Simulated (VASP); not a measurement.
# TaCl3F: single point with PBE

TaCl3F:

```
Ta Cl F
1.0
     3.32828    1.92158    2.77392
    -3.32828    1.92158    2.77392
     0.00000   -3.84317    2.77392
Ta Cl F
1 3 1
Cartesian
  0.0000 0.0000 4.1609
  1.6531 -0.9799 2.7739
  0.0221 1.9216 2.7739
  -1.6752 -0.9416 2.7739
  0.0000 0.0000 0.0000
```

The cell was generated, and may not be a known phase.

```json
{"Program": "VASP 6.6.1", "Task": "single point", "Functional": "PBE", "Potentials or basis": "VASP PAW PBE potentials, release 64 (Ta_pv, Cl, F)", "Cutoff": "600 eV", "k mesh": "3 × 3 × 3", "Occupations": "gaussian, width 0.15 eV", "Spin": "no spin polarisation", "Dipole correction": "no", "Further INCAR settings": "ALGO = Normal; EDIFF = 1e-06; NBANDS = 28"}
```

The pressure is 0.5 GPa, the largest force is 0.010 eV/Å and the band gap on the k mesh is zero (an odd number of electrons rules out a gap without spin polarisation).

Forces on the atoms (eV/Å):
```
Ta   0.000  0.000  0.000
Cl   0.005  0.009  0.000
Cl  -0.010  0.000  0.000
Cl   0.005 -0.009  0.000
F    0.000  0.000  0.000
```

Stress tensor (GPa, compression positive):
```
0.62 0.00 0.00
0.00 0.62 0.00
0.00 0.00 0.22
```

Levels at points of the mesh, in eV from the Fermi level:
```
           k point  band 16  band 17  band 18  band 19  band 20  band 21  band 22  band 23
(0.00, 0.00, 0.00)    -3.76    -1.57    -1.53    -1.53    -0.16    -0.15    -0.15     0.49
```

Run time: 35 s on 1 thread of Intel Xeon 8481C (shared host), peak memory 0.25 GiB.

Caveat: the k points lie up to 0.44 Å⁻¹ apart, too coarse for converged energies and pressures of a metal; spin-orbit coupling is left out, which moves the levels of the heavy elements; an odd number of electrons without spin polarisation forces a metal; a magnetic or distorted state may lie lower.
